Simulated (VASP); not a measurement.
# Ta4In3 (P4/mmm) in VASP: single point with PBE

Aim: the single point of Ta4In3 with PBE.

All numbers are computed with VASP 6.6.1; they aren't measurements. Logs are shortened: lines on timing, memory, paths and dates and some standing lists are left out, and cuts for length are marked.

## (1) The cell of the first run

The structure is tetragonal, space group P4/mmm (No. 123). Conventional cell: a = 4.014 Å, b = 4.014 Å, c = 9.966 Å, α = 90.00°, β = 90.00°, γ = 90.00°. Within 3.7 Å of Ta (site symmetry 2mm) lie 4 Ta at 2.84 Å and 3 In at 2.85 to 2.93 Å. Within 4.1 Å of In (site symmetry 4/mmm) lie 8 Ta at 2.93 Å and 4 In at 4.01 Å. Within 3.7 Å of In (site symmetry mmm) lie 4 In at 2.84 Å and 2 Ta at 2.85 Å.

The cell was generated, and may not be a known phase.

## (2) Single point, PBE

File INCAR:

```
ALGO = Normal ; EDIFF = 1E-6
ENCUT = 500 ; GGA = PE
GGA_COMPAT = False ; ISIF = 2
ISMEAR = 0 ; LASPH = True
LCHARG = False ; LREAL = False
LWAVE = False ; NBANDS = 50
NELM = 120 ; PREC = Accurate
SIGMA = 0.2
```

File KPOINTS:

```
k-points
0
Gamma
  4 4 2
```

File POSCAR:

```
Ta4In3
1.0
    4.0135516694      0.0000000000      0.0000000000
    0.0000000000      4.0135516694      0.0000000000
    0.0000000000      0.0000000000      9.9656985300
Ta In
4 3
Direct
    0.0000000000      0.5000000000      0.7855983936
    0.5000000000      0.0000000000      0.7855983936
    0.0000000000      0.5000000000      0.2144016064
    0.5000000000      0.0000000000      0.2144016064
    0.0000000000      0.0000000000      0.0000000000
    0.0000000000      0.5000000000      0.5000000000
    0.5000000000      0.0000000000      0.5000000000
```

Potentials or basis: VASP PAW PBE potentials, release 64 (Ta_pv, In_d).

Launch:

```console
$ cat potpaw_PBE.64/Ta_pv/POTCAR potpaw_PBE.64/In_d/POTCAR > POTCAR
$ mpirun -np 1 vasp_std > vasp.out
```

OUTCAR:

```text
EDIFF = 1E-6
   ENCUT = 500
   GGA = PE
   ISIF = 2
   ISMEAR = 0
   LASPH = True
   LREAL = False
   NELM = 120
   PREC = Accurate

 ion  position               nearest neighbor table
   1  0.000  0.500  0.786-   2 2.84   2 2.84   2 2.84   2 2.84   6 2.85   5 2.93   5 2.93
   2  0.500  0.000  0.786-   1 2.84   1 2.84   1 2.84   1 2.84   7 2.85   5 2.93   5 2.93
   3  0.000  0.500  0.214-   4 2.84   4 2.84   4 2.84   4 2.84   6 2.85   5 2.93   5 2.93
   4  0.500  0.000  0.214-   3 2.84   3 2.84   3 2.84   3 2.84   7 2.85   5 2.93   5 2.93
   5  0.000  0.000  0.000-   1 2.93   2 2.93   3 2.93   4 2.93   1 2.93   3 2.93   2 2.93   4 2.93

   6  0.000  0.500  0.500-   7 2.84   7 2.84   7 2.84   7 2.84   1 2.85   3 2.85
   7  0.500  0.000  0.500-   6 2.84   6 2.84   6 2.84   6 2.84   2 2.85   4 2.85

  LATTYP: Found a simple tetragonal cell.
 ALAT       =     4.0135516694
 C/A-ratio  =     2.4830123917

  Lattice vectors:

 A1 = (   4.0135516694,   0.0000000000,   0.0000000000)
 A2 = (   0.0000000000,   4.0135516694,   0.0000000000)
 A3 = (   0.0000000000,   0.0000000000,   9.9656985300)

Analysis of symmetry for initial positions (statically):
=====================================================================
 Subroutine PRICEL returns:
 Original cell was already a primitive cell.

 Routine SETGRP: Setting up the symmetry group for a
 simple tetragonal supercell.

 Subroutine GETGRP returns: Found 16 space group operations
 (whereof 16 operations were pure point group operations)
 out of a pool of 16 trial point group operations.

The static configuration has the point symmetry D_4h.

Analysis of symmetry for dynamics (positions and initial velocities):
=====================================================================
 Subroutine PRICEL returns:
 Original cell was already a primitive cell.

 Routine SETGRP: Setting up the symmetry group for a
 simple tetragonal supercell.

 Subroutine GETGRP returns: Found 16 space group operations
 (whereof 16 operations were pure point group operations)
 out of a pool of 16 trial point group operations.

The dynamic configuration has the point symmetry D_4h.

 Subroutine INISYM returns: Found 16 space group operations
 (whereof 16 operations are pure point group operations),
 and found     1 'primitive' translations

----------------------------------------------------------------------------------------

                                     Primitive cell

  volume of cell :     160.5334

  direct lattice vectors                    reciprocal lattice vectors
     4.013551669  0.000000000  0.000000000     0.249155880  0.000000000  0.000000000
     0.000000000  4.013551669  0.000000000     0.000000000  0.249155880  0.000000000
     0.000000000  0.000000000  9.965698530     0.000000000  0.000000000  0.100344195

  length of vectors
     4.013551669  4.013551669  9.965698530     0.249155880  0.249155880  0.100344195

  position of ions in fractional coordinates (direct lattice)
     0.000000000  0.500000000  0.785598394
     0.500000000  0.000000000  0.785598394
     0.000000000  0.500000000  0.214401606
     0.500000000  0.000000000  0.214401606
     0.000000000  0.000000000  0.000000000
     0.000000000  0.500000000  0.500000000
     0.500000000  0.000000000  0.500000000

  ion indices of the primitive-cell ions
   primitive index   ion index
                 1           1
                 2           2
                 3           3
                 4           4
                 5           5
                 6           6
                 7           7

----------------------------------------------------------------------------------------

 KPOINTS: k-points

Automatic generation of k-mesh.
 Grid dimensions read from file:
 generate k-points for:    4    4    2

 Generating k-lattice:

  Cartesian coordinates                     Fractional coordinates (reciprocal lattice)
     0.062288970  0.000000000  0.000000000     0.250000000  0.000000000  0.000000000
     0.000000000  0.062288970  0.000000000     0.000000000  0.250000000  0.000000000
     0.000000000  0.000000000  0.050172098     0.000000000  0.000000000  0.500000000

  Length of vectors
     0.062288970  0.062288970  0.050172098

  Shift w.r.t. Gamma in fractional coordinates (k-lattice)
     0.000000000  0.000000000  0.000000000

 Subroutine IBZKPT returns following result:
 ===========================================

 Found     12 irreducible k-points:

 Following reciprocal coordinates:
            Coordinates               Weight
  0.000000  0.000000  0.000000      1.000000
  0.250000  0.000000  0.000000      4.000000
  0.500000  0.000000  0.000000      2.000000
  0.250000  0.250000  0.000000      4.000000
  0.500000  0.250000  0.000000      4.000000
  0.500000  0.500000  0.000000      1.000000
  0.000000  0.000000  0.500000      1.000000
  0.250000  0.000000  0.500000      4.000000
  0.500000  0.000000  0.500000      2.000000
  0.250000  0.250000  0.500000      4.000000
  0.500000  0.250000  0.500000      4.000000
  0.500000  0.500000  0.500000      1.000000
   k-points           NKPTS =     12   k-points in BZ     NKDIM =     12   number of bands    NBANDS=     50
   number of dos      NEDOS =    301   number of ions     NIONS =      7
   total plane-waves  NPLWV =  72000
   dimension x,y,z NGX =    30 NGY =   30 NGZ =   80
   dimension x,y,z NGXF=    60 NGYF=   60 NGZF=  160
   ions per type =               4   3
   NGX,Y,Z   is equivalent  to a cutoff of  12.43, 12.43, 13.35 a.u.
   NGXF,Y,Z  is equivalent  to a cutoff of  24.85, 24.85, 26.69 a.u.
 SYSTEM =  unknown system
   PREC   = accura    normal or accurate (medium, high low for compatibility)
   ISTART =      0    job   : 0-new  1-cont  2-samecut
   ICHARG =      2    charge: 1-file 2-atom 10-const
   ISPIN  =      1    spin polarized calculation?
   LNONCOLLINEAR =      F non collinear calculations
   LSORBIT =      F    spin-orbit coupling
   LASPH  =      T    aspherical Exc in radial PAW
   ENCUT  =  500.0 eV  36.75 Ry    6.06 a.u.   7.32  7.32 18.17*2*pi/ulx,y,z
   NELM   =    120;   NELMIN=  2; NELMDL= -5     # of ELM steps
   EDIFF  = 0.1E-05   stopping-criterion for ELM
   LREAL  =      F    real-space projection
   EDIFFG = 0.1E-04   stopping-criterion for IOM
   NSW    =      0    number of steps for IOM
   IBRION =     -1    ionic relax: 0-MD 1-quasi-New 2-CG
   NFREE  =      0    steps in history (QN), initial steepest desc. (CG)
   ISIF   =      2    stress and relaxation
   ISYM   =      2    0-nonsym 1-usesym 2-fastsym
   POTIM  = 0.5000    time-step for ionic-motion
   TEBEG  =    0.0;   TEEND  =   0.0 temperature during run
   PSTRESS=    0.0 pullay stress
   NELECT =      83.0000    total number of electrons
   NUPDOWN=      -1.0000    fix difference up-down
   EMIN   =  10.00;   EMAX   =-10.00  energy-range for DOS
   EFERMI =   0.00;   METHOD = LEGACY
   ISMEAR =     0;   SIGMA  =   0.20  broadening in eV -4-tet -1-fermi 0-gaus
   EFERMI_NEDOS =   21; number of points for ismear=-14 and -15
   IALGO  =     38    algorithm
   IMIX   =      4    mixing-type and parameters
     AMIX     =   0.40;   BMIX     =  1.00
     AMIX_MAG =   1.60;   BMIX_MAG =  1.00
  volume/ion in A,a.u.               =      22.93       154.76
  Fermi-wavevector in a.u.,A,eV,Ry     =   1.313951  2.483007 23.489999  1.726466
  Thomas-Fermi vector in A             =   2.444238
   LORBIT       =      0    0 simple, 1 ext, 2 COOP (PROOUT), +10 PAW based schemes
   GGA     = PE    functional components
   LHFCALC =     F    Hartree Fock is set to
   AEXX    =    0.0000 exact exchange contribution
   IVDW    =     0    specifies the selected vdW correction
   LEPSILON=     F    determine dielectric tensor
   LRPA    =     F    only Hartree local field effects (RPA)
 non-spin polarized calculation
 Gauss-broadening in eV      SIGMA  =   0.20
  energy-cutoff  :      500.00
  volume of cell :      160.53
 maximum number of plane-waves:      4125
 NGX is ok and might be reduce to    30

 number of electron      83.0000013 magnetization

 Free energy of the ion-electron system (eV)
  ---------------------------------------------------
  ext. energy  EPLUGINS =         0.00000000
  ---------------------------------------------------
  free energy    TOTEN  =       -48.65849631 eV

  energy without entropy =      -48.55697090  energy(sigma->0) =      -48.60773360

 E-fermi :   5.9414     XC(G=0): -11.0644

 val. band max:        5.9157338480   @ k =   0.5000   0.2500   0.5000
 cond. band min:       5.9439736740   @ k =   0.5000   0.2500   0.0000
 fundamental gap:      0.0282398260
 Fermi energy:         5.9414245355

 k-point     1 :       0.0000    0.0000    0.0000
  band No.  band energies     occupation
      1     -28.7593      2.00000
      2     -28.7593      2.00000
      3     -28.7590      2.00000
      4     -28.7590      2.00000
      5     -28.6122      2.00000
      6     -28.6027      2.00000
[... 42 lines left out ...]
     49       9.2513      0.00000
     50       9.3159      0.00000

 k-point     2 :       0.2500    0.0000    0.0000
  band No.  band energies     occupation
      1     -28.6671      2.00000
      2     -28.6668      2.00000
      3     -28.6566      2.00000
      4     -28.6563      2.00000
      5     -28.5839      2.00000
      6     -28.5755      2.00000
[... 42 lines left out ...]
     49       8.5158      0.00000
     50       9.3127      0.00000

 k-point     3 :       0.5000    0.0000    0.0000
  band No.  band energies     occupation
      1     -28.5178      2.00000
      2     -28.5162      2.00000
      3     -28.5105      2.00000
      4     -28.5097      2.00000
      5     -28.4274      2.00000
      6     -28.4272      2.00000
[... 42 lines left out ...]
     49       7.2386      0.00000
     50       7.6253      0.00000

 k-point     4 :       0.2500    0.2500    0.0000
  band No.  band energies     occupation
      1     -28.8142      2.00000
      2     -28.8136      2.00000
      3     -28.5635      2.00000
      4     -28.5559      2.00000
      5     -28.4698      2.00000
      6     -28.4637      2.00000
[... 42 lines left out ...]
     49       8.6401      0.00000
     50       9.3863      0.00000

 k-point     5 :       0.5000    0.2500    0.0000
  band No.  band energies     occupation
      1     -28.7371      2.00000
      2     -28.7366      2.00000
      3     -28.7352      2.00000
      4     -28.7335      2.00000
      5     -28.5158      2.00000
      6     -28.5152      2.00000
[... 42 lines left out ...]
     49       8.3987      0.00000
     50       8.6520      0.00000

 k-point     6 :       0.5000    0.5000    0.0000
  band No.  band energies     occupation
      1     -28.8691      2.00000
      2     -28.8684      2.00000
      3     -28.8678      2.00000
      4     -28.8666      2.00000
      5     -28.5142      2.00000
      6     -28.5142      2.00000
[... 42 lines left out ...]
     49       8.1013      0.00000
     50       8.1557      0.00000

 k-point     7 :       0.0000    0.0000    0.5000
  band No.  band energies     occupation
      1     -28.7592      2.00000
      2     -28.7592      2.00000
      3     -28.7590      2.00000
      4     -28.7590      2.00000
      5     -28.6101      2.00000
      6     -28.6048      2.00000
[... 42 lines left out ...]
     49       9.1505      0.00000
     50       9.3895      0.00000

 k-point     8 :       0.2500    0.0000    0.5000
  band No.  band energies     occupation
      1     -28.6672      2.00000
      2     -28.6668      2.00000
      3     -28.6565      2.00000
      4     -28.6564      2.00000
      5     -28.5819      2.00000
      6     -28.5775      2.00000
[... 42 lines left out ...]
     49       8.6152      0.00000
     50       8.8340      0.00000

 k-point     9 :       0.5000    0.0000    0.5000
  band No.  band energies     occupation
      1     -28.5158      2.00000
      2     -28.5142      2.00000
      3     -28.5124      2.00000
      4     -28.5116      2.00000
      5     -28.4275      2.00000
      6     -28.4271      2.00000
[... 42 lines left out ...]
     49       7.6971      0.00000
     50       7.8395      0.00000

 k-point    10 :       0.2500    0.2500    0.5000
  band No.  band energies     occupation
      1     -28.8143      2.00000
      2     -28.8135      2.00000
      3     -28.5615      2.00000
      4     -28.5579      2.00000
      5     -28.4679      2.00000
      6     -28.4656      2.00000
[... 42 lines left out ...]
     49       8.6102      0.00000
     50       9.1044      0.00000

 k-point    11 :       0.5000    0.2500    0.5000
  band No.  band energies     occupation
      1     -28.7371      2.00000
      2     -28.7365      2.00000
      3     -28.7353      2.00000
      4     -28.7335      2.00000
      5     -28.5139      2.00000
      6     -28.5133      2.00000
[... 42 lines left out ...]
     49       8.2264      0.00000
     50       8.2496      0.00000

 k-point    12 :       0.5000    0.5000    0.5000
  band No.  band energies     occupation
      1     -28.8691      2.00000
      2     -28.8684      2.00000
      3     -28.8678      2.00000
      4     -28.8666      2.00000
      5     -28.5123      2.00000
      6     -28.5123      2.00000
[... 42 lines left out ...]
     49       8.1534      0.00000
     50       8.2100      0.00000

------------------------ aborting loop because EDIFF is reached ----------------------------------------

  FORCE on cell =-STRESS in cart. coord.  units (eV):
  Direction    XX          YY          ZZ          XY          YZ          ZX
  --------------------------------------------------------------------------------------
  -------------------------------------------------------------------------------------
  Total       -0.0156356     -0.0156356      0.0924268      0.0000000      0.0000000      0.0000000
  in kB       -0.1560489     -0.1560489      0.9224500      0.0000000      0.0000000      0.0000000
  external PRESSURE =       0.2034507 kB  Pullay stress =       0.0000000 kB

 VOLUME and BASIS-vectors are now :
 -----------------------------------------------------------------------------
  energy-cutoff  :      500.00
  volume of cell :      160.53
      direct lattice vectors                 reciprocal lattice vectors
     4.013551669  0.000000000  0.000000000     0.249155880  0.000000000  0.000000000
     0.000000000  4.013551669  0.000000000     0.000000000  0.249155880  0.000000000
     0.000000000  0.000000000  9.965698530     0.000000000  0.000000000  0.100344195

 POSITION                                       TOTAL-FORCE (eV/Angst)
 -----------------------------------------------------------------------------------
      0.00000      2.00678      7.82904         0.000000      0.000000     -0.001536
      2.00678      0.00000      7.82904         0.000000     -0.000000     -0.001536
      0.00000      2.00678      2.13666        -0.000000      0.000000      0.001536
      2.00678      0.00000      2.13666         0.000000     -0.000000      0.001536
      0.00000      0.00000      0.00000         0.000000     -0.000000     -0.000000
      0.00000      2.00678      4.98285         0.000000     -0.000000     -0.000000
      2.00678      0.00000      4.98285         0.000000     -0.000000     -0.000000
 -----------------------------------------------------------------------------------
    total drift:                                0.000000      0.000000      0.000000

  FREE ENERGIE OF THE ION-ELECTRON SYSTEM (eV)
  ---------------------------------------------------
  free  energy   TOTEN  =       -48.6584963056 eV

  energy  without entropy=      -48.5569709034  energy(sigma->0) =      -48.60773360
```

Wall time 2.3 min (1 thread of Intel Xeon 8481C, shared host); peak memory 0.28 GiB.

Results:

```yaml
Free_energy: -48.6585 eV
Pressure: 0.0 GPa
Band_gap_on_the_k_mesh: zero (an odd number of electrons rules out a gap without spin polarisation)
```

Caveat: the k points lie up to 0.39 Å⁻¹ apart, too coarse for converged energies and pressures of a metal; spin-orbit coupling is left out, which moves the levels of the heavy elements.

The gap in the log of VASP goes by the Fermi energy; the results here count the filled bands.